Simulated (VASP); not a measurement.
**ZrSe2: single point with PBE+D3(BJ)**

System: ZrSe2, a slab with vacuum.

```
Zr Se
1.0
     3.66422    0.00000    0.00000
    -1.83211    3.17331    0.00000
     0.00000    0.00000   24.27206
Zr Se
1 2
Direct
  0.00000 0.00000 0.25515
  0.33333 0.66667 0.32490
  0.33333 0.66667 0.18540
```

- Program: VASP 6.6.1
- Task: single point
- Functional: PBE
- Dispersion: D3(BJ)
- Potentials or basis: VASP PAW PBE potentials, release 64 (Zr_sv, Se)
- Cutoff: 400 eV
- k mesh: 9 × 9 × 1
- Occupations: gaussian, width 0.05 eV
- Spin: no spin polarisation
- Dipole correction: yes
- Further INCAR settings: ALGO = Normal; EDIFF = 1e-06; NBANDS = 19; NELMDL = -8

| Item | Value |
| --- | --- |
| Largest force | 0.019 eV/Å |
| Band gap on the k mesh | 0.81 eV (least direct gap 1.14 eV) |
| Dispersion energy per atom | -0.280 eV |

Forces in eV/Å, atoms in the order of the input:
```
Zr   0.000  0.000  0.000
Se   0.000  0.000  0.019
Se   0.000  0.000 -0.019
```

Levels at points of the mesh, in eV from the valence-band top:
| k point | band 10 | band 11 | band 12 | band 13 | band 14 | band 15 |
| --- | --- | --- | --- | --- | --- | --- |
| (0.00, 0.00, 0.00) | -0.44 | -0.22 | -0.22 | 2.00 | 3.66 | 3.66 |

Wall time 72 s on 1 thread of Intel Xeon 8481C, with other jobs on the host, peak memory 0.31 GiB.
